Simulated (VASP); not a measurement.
# Ca2TiSiP4 (P-42m) in VASP: single point with PBE

Aim: the single point of Ca2TiSiP4 with PBE.

Program: VASP 6.6.1. These are calculated values, not measurements. Logs are shortened: lines on timing, memory, paths and dates and some standing lists are left out, and cuts for length are marked.

**1. The cell of the first run**

It takes space group P-42m (No. 111, tetragonal). The conventional cell has a = 5.677 Å, b = 5.677 Å, c = 6.381 Å, α = 90.00°, β = 90.00°, γ = 90.00°. Within 3.7 Å of Ca (site symmetry 222) lie 4 P at 2.81 Å. Within 3.2 Å of Ti (site symmetry -42m) lie 4 P at 2.41 Å. Si (site symmetry -42m) has 4 P at 2.30 Å within 3.0 Å. P (site symmetry m) has 1 Si at 2.30 Å and 1 Ti at 2.41 Å and 2 Ca at 2.81 Å within 3.0 Å.

**2. Single point, PBE, collinear spin**

File INCAR:

```
SYSTEM = Ca2TiSiP4
PREC     = Accurate       ! precision mode
ENCUT    = 520            ! plane-wave cutoff, eV
EDIFF    = 1E-6           ! SCF threshold, eV
ISMEAR   = 0              ! smearing method
SIGMA    = 0.1            ! smearing width, eV
LREAL    = .False.        ! projectors in reciprocal space
LASPH    = .True.         ! aspherical terms in the spheres
NELM     = 150            ! most SCF steps
ALGO     = Normal         ! electronic algorithm
ISIF     = 2              ! what is computed and relaxed
LWAVE    = .False.        ! write WAVECAR
LCHARG   = .True.         ! write CHGCAR
ISPIN    = 2              ! spin polarisation
MAGMOM   = 0 0 1 0 0 0 0 0 ! initial moments
LORBIT   = 11             ! projections on sites
LMAXMIX  = 4              ! l up to which the mixer works
GGA      = PE             ! functional
LELF     = .True.         ! ELF
LVHAR    = .True.       
NBANDS   = 42             ! bands
```

File KPOINTS:

```
regular mesh
0
Gamma
  4 4 4
  0 0 0
```

File POSCAR:

```
Ca2TiSiP4
1.0
    5.6773086805      0.0000000000      0.0000000000
    0.0000000000      5.6773086805      0.0000000000
    0.0000000000      0.0000000000      6.3811919310
Ca Ti Si P
2 1 1 4
Direct
    0.5000000000      0.0000000000      0.0000000000
    0.0000000000      0.5000000000      0.0000000000
    0.5000000000      0.5000000000      0.5000000000
    0.0000000000      0.0000000000      0.5000000000
    0.7578894467      0.2421105533      0.3079823382
    0.2421105533      0.7578894467      0.3079823382
    0.2421105533      0.2421105533      0.6920176618
    0.7578894467      0.7578894467      0.6920176618
```

Potentials or basis: VASP PAW PBE potentials, release 64 (Ca_sv, Ti_sv, Si, P).

The run is started by

```sh
$ cat potpaw_PBE.64/Ca_sv/POTCAR potpaw_PBE.64/Ti_sv/POTCAR potpaw_PBE.64/Si/POTCAR potpaw_PBE.64/P/POTCAR > POTCAR
$ mpirun -np 1 vasp_std > vasp.out
```

OUTCAR:

```text
SYSTEM = Ca2TiSiP4
   PREC = Accurate
   ENCUT = 520
   EDIFF = 1E-6
   ISMEAR = 0
   LREAL = .False.
   LASPH = .True.
   NELM = 150
   ISIF = 2
   ISPIN = 2
   LORBIT = 11
   GGA = PE

 ion  position               nearest neighbor table
   1  0.500  0.000  0.000-   5 2.81   6 2.81   7 2.81   8 2.81
   2  0.000  0.500  0.000-   5 2.81   6 2.81   7 2.81   8 2.81
   3  0.500  0.500  0.500-   5 2.41   6 2.41   7 2.41   8 2.41
   4  0.000  0.000  0.500-   5 2.30   6 2.30   7 2.30   8 2.30
   5  0.758  0.242  0.308-   4 2.30   3 2.41   1 2.81   2 2.81
   6  0.242  0.758  0.308-   4 2.30   3 2.41   1 2.81   2 2.81
   7  0.242  0.242  0.692-   4 2.30   3 2.41   1 2.81   2 2.81
   8  0.758  0.758  0.692-   4 2.30   3 2.41   1 2.81   2 2.81

  LATTYP: Found a simple tetragonal cell.
 ALAT       =     5.6773086805
 C/A-ratio  =     1.1239818530

  Lattice vectors:

 A1 = (   5.6773086805,   0.0000000000,   0.0000000000)
 A2 = (   0.0000000000,   5.6773086805,   0.0000000000)
 A3 = (   0.0000000000,   0.0000000000,   6.3811919310)

Analysis of symmetry for initial positions (statically):
=====================================================================
 Subroutine PRICEL returns:
 Original cell was already a primitive cell.

 Routine SETGRP: Setting up the symmetry group for a
 simple tetragonal supercell.

 Subroutine GETGRP returns: Found  8 space group operations
 (whereof  8 operations were pure point group operations)
 out of a pool of 16 trial point group operations.

The static configuration has the point symmetry D_2d.

Analysis of symmetry for dynamics (positions and initial velocities):
=====================================================================
 Subroutine PRICEL returns:
 Original cell was already a primitive cell.

 Routine SETGRP: Setting up the symmetry group for a
 simple tetragonal supercell.

 Subroutine GETGRP returns: Found  8 space group operations
 (whereof  8 operations were pure point group operations)
 out of a pool of 16 trial point group operations.

The dynamic configuration has the point symmetry D_2d.

Analysis of structural, dynamic, and magnetic symmetry:
=====================================================================
 Subroutine PRICEL returns:
 Original cell was already a primitive cell.

 Routine SETGRP: Setting up the symmetry group for a
 simple tetragonal supercell.

 Subroutine GETGRP returns: Found  8 space group operations
 (whereof  8 operations were pure point group operations)
 out of a pool of 16 trial point group operations.
[... 150 lines left out ...]
  ext. energy  EPLUGINS =         0.00000000
  ---------------------------------------------------
  free energy    TOTEN  =       -42.94919978 eV

  energy without entropy =      -42.94618400  energy(sigma->0) =      -42.94769189

 E-fermi :   3.3289     XC(G=0):  -8.6719

 val. band max:        3.3282611373   @ k =   0.5000   0.5000   0.0000
 cond. band min:       3.4939300072   @ k =   0.0000   0.0000   0.2500
 fundamental gap:      0.1656688699
 Fermi energy:         3.3289217034

 spin component 1

 k-point     1 :       0.0000    0.0000    0.0000
  band No.  band energies     occupation
      1     -53.6703      1.00000
      2     -37.1446      1.00000
      3     -37.1373      1.00000
      4     -30.1103      1.00000
      5     -29.8313      1.00000
      6     -29.8313      1.00000
[... 763 lines left out ...]
     39       7.1065      0.00000
     40       7.6183      0.00000
 Fermi energy:         3.3289217034

 spin component 2

 k-point     1 :       0.0000    0.0000    0.0000
  band No.  band energies     occupation
      1     -53.6704      1.00000
      2     -37.1446      1.00000
      3     -37.1373      1.00000
      4     -30.1104      1.00000
      5     -29.8314      1.00000
      6     -29.8314      1.00000
[... 763 lines left out ...]
     39       7.1065      0.00000
     40       7.6183      0.00000
 [bands above 40 left out]

------------------------ aborting loop because EDIFF is reached ----------------------------------------

  FORCE on cell =-STRESS in cart. coord.  units (eV):
  Direction    XX          YY          ZZ          XY          YZ          ZX
  --------------------------------------------------------------------------------------
  -------------------------------------------------------------------------------------
  Total       -0.2516346     -0.2516346     -0.2101080      0.0000000      0.0000000      0.0000000
  in kB       -1.9601713     -1.9601713     -1.6366899      0.0000000      0.0000000      0.0000000
  external PRESSURE =      -1.8523442 kB  Pullay stress =       0.0000000 kB

 VOLUME and BASIS-vectors are now :
 -----------------------------------------------------------------------------
  energy-cutoff  :      520.00
  volume of cell :      205.68
      direct lattice vectors                 reciprocal lattice vectors
     5.677308681  0.000000000  0.000000000     0.176139797  0.000000000  0.000000000
     0.000000000  5.677308681  0.000000000     0.000000000  0.176139797  0.000000000
     0.000000000  0.000000000  6.381191931     0.000000000  0.000000000  0.156710535

 POSITION                                       TOTAL-FORCE (eV/Angst)
 -----------------------------------------------------------------------------------
      2.83865      0.00000      0.00000         0.000000      0.000000      0.000000
      0.00000      2.83865      0.00000         0.000000      0.000000      0.000000
      2.83865      2.83865      3.19060         0.000000      0.000000      0.000000
      0.00000      0.00000      3.19060        -0.000000      0.000000      0.000000
      4.30277      1.37454      1.96529         0.026317     -0.026317     -0.012077
      1.37454      4.30277      1.96529        -0.026317      0.026317     -0.012077
      1.37454      1.37454      4.41590        -0.026317     -0.026317      0.012077
      4.30277      4.30277      4.41590         0.026317      0.026317      0.012077
 -----------------------------------------------------------------------------------
    total drift:                                0.000000      0.000000      0.000000

  FREE ENERGIE OF THE ION-ELECTRON SYSTEM (eV)
  ---------------------------------------------------
  free  energy   TOTEN  =       -42.9491997818 eV

  energy  without entropy=      -42.9461839968  energy(sigma->0) =      -42.94769189

 total charge

# of ion       s       p       d       tot
------------------------------------------
    1        2.052   5.852   0.259   8.163
    2        2.052   5.852   0.259   8.163
    3        2.208   6.127   1.874  10.208
    4        0.731   0.798   0.000   1.529
    5        1.030   1.538   0.000   2.568
    6        1.030   1.538   0.000   2.568
    7        1.030   1.538   0.000   2.568
    8        1.030   1.538   0.000   2.568
--------------------------------------------------
tot         11.161  24.782   2.392  38.335

 magnetization (x)

# of ion       s       p       d       tot
------------------------------------------
    1       -0.000   0.000   0.000  -0.000
    2       -0.000   0.000   0.000  -0.000
    3        0.000  -0.000  -0.000  -0.000
    4        0.000  -0.000   0.000  -0.000
    5       -0.000   0.000   0.000   0.000
    6       -0.000   0.000   0.000   0.000
    7       -0.000   0.000   0.000   0.000
    8       -0.000   0.000   0.000   0.000
--------------------------------------------------
tot         -0.000   0.000  -0.000  -0.000
```

It took 7 min on 1 thread of Intel Xeon 8481C, shared host; peak memory 0.48 GiB.

Results:

| Item | Value |
| --- | --- |
| Free energy | -42.9492 eV |
| Pressure | -0.2 GPa |
| Largest force | 0.039 eV/Å |
| Band gap on the k mesh | zero (filled and empty bands overlap) |
| Net moment | 0.00 μB per cell |
| Valence electrons inside the program's atomic spheres | Ca 8.16; Ti 10.21; Si 1.53; P 2.57 |

Forces on the atoms (eV/Å):
```
Ca   0.000  0.000  0.000
Ca   0.000  0.000  0.000
Ti   0.000  0.000  0.000
Si   0.000  0.000  0.000
P    0.026 -0.026 -0.012
P   -0.026  0.026 -0.012
P   -0.026 -0.026  0.012
P    0.026  0.026  0.012
```

The gap in the log of VASP goes by the Fermi energy; the results here count the filled bands.